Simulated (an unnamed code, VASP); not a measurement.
## SbP in VASP and in the unnamed code

The input POSCAR:

```
SbP
1.0
    3.3022689533      0.0000000000      0.0000000000
    0.0000000000      3.3022689533      0.0000000000
    0.0000000000      0.0000000000      4.3283310924
Sb P
1 1
Direct
    0.5000000000      0.5000000000      0.5000000000
    0.0000000000      0.0000000000      0.0000000000
```

File INCAR.step1:

```
PREC = Accurate ; ENCUT = 600
ISMEAR = 0 ; SIGMA = 0.1
LREAL = False ; LASPH = True
NELM = 100 ; GGA = PE
ALGO = Normal ; EDIFF = 1E-4
LWAVE = True ; LCHARG = False
```

INCAR.step2

```
PREC = Accurate ; ENCUT = 600
EDIFF = 1E-7 ; ISMEAR = 0
SIGMA = 0.1 ; LREAL = False
LASPH = True ; NELM = 100
ALGO = Normal ; ISIF = 3
LWAVE = False ; LCHARG = False
METAGGA = R2SCAN ; LMIXTAU = True
IBRION = 2 ; NSW = 90
EDIFFG = -0.04 ; ISTART = 1
```

KPOINTS

```
regular mesh
0
Gamma
  6 6 4
```

Input for the unnamed code:

```yaml
crystal:
  lattice:
    - [3.3022689533, 0.0, 0.0]
    - [0.0, 3.3022689533, 0.0]
    - [0.0, 0.0, 4.3283310924]
  atoms:
    - { symbol: Sb, position: [0.5, 0.5, 0.5] }
    - { symbol: P, position: [0.0, 0.0, 0.0] }
basis:
  ecutwfc: 500
kpoints:
  mp_grid: { grid: [6, 6, 4] }
hamiltonian:
  xc: r2scan
scf:
  occupations: { method: gaussian, width: 0.1 }
  lower_state_search: "off"
output:
  forces: true
  stress: true
  eigenvalues: true
relax:
  adjacent_minimum: "off"
  f_tol: 0.04
  max_steps: 70
  cell: { stress_tol: 0.4 }
```

Alike in both runs: task relaxation of cell and atoms; functional r2SCAN; k mesh 6 × 6 × 4; occupations gaussian, width 0.1 eV; no spin polarisation.

|  | VASP | unnamed code |
| --- | --- | --- |
| version | VASP 6.6.1 | unnamed code |
| potentials or method | VASP PAW PBE potentials, release 64 (Sb, P) | scalar-relativistic, plane waves, PAW |
| plane-wave cutoff (eV) | 600 | 500 |
| valence electrons in the cell | 10 | 20 |

The unnamed code gave:

| Quantity | Value |
| --- | --- |
| gap on the k mesh at the Fermi level, each at its own relaxed structure (eV) | none |
| relaxed volume (Å³/atom) | 20.56 |
| relaxed length of the cell vector where the two differ most in proportion (Å) | 3.390 |

Problem. What did VASP give for the same quantities?

Solution. gap on the k mesh at the Fermi level, each at its own relaxed structure (eV): none; relaxed volume (Å³/atom): 20.44; relaxed length of the cell vector where the two differ most in proportion (Å): 3.473.

VASP's potentials were made for PBE, not for r2SCAN. A gap of «none» marks a metal or a gap that the smearing closes. VASP's potentials hold 10 valence electrons a cell and the unnamed code's 20, so a difference there can come from the potentials and not from the codes.

The k mesh is coarse, so the values compare programs but aren't converged. Spin-orbit coupling is off throughout.

Cost of the runs:

- unnamed code: 13 s of wall time on 1 thread of an AMD EPYC 9B45 (Zen 5), started by `dft run input.yaml --threads 1 --pin off --max-ram 2560MiB --backend cpu --events-out ev --progress --plain --runs-dir out`.

Each run was timed once on a shared host, so it is rough. The unnamed code's time covers its whole relaxation, of 10 steps. The unnamed code was a development build. These times show the scale of the cost.
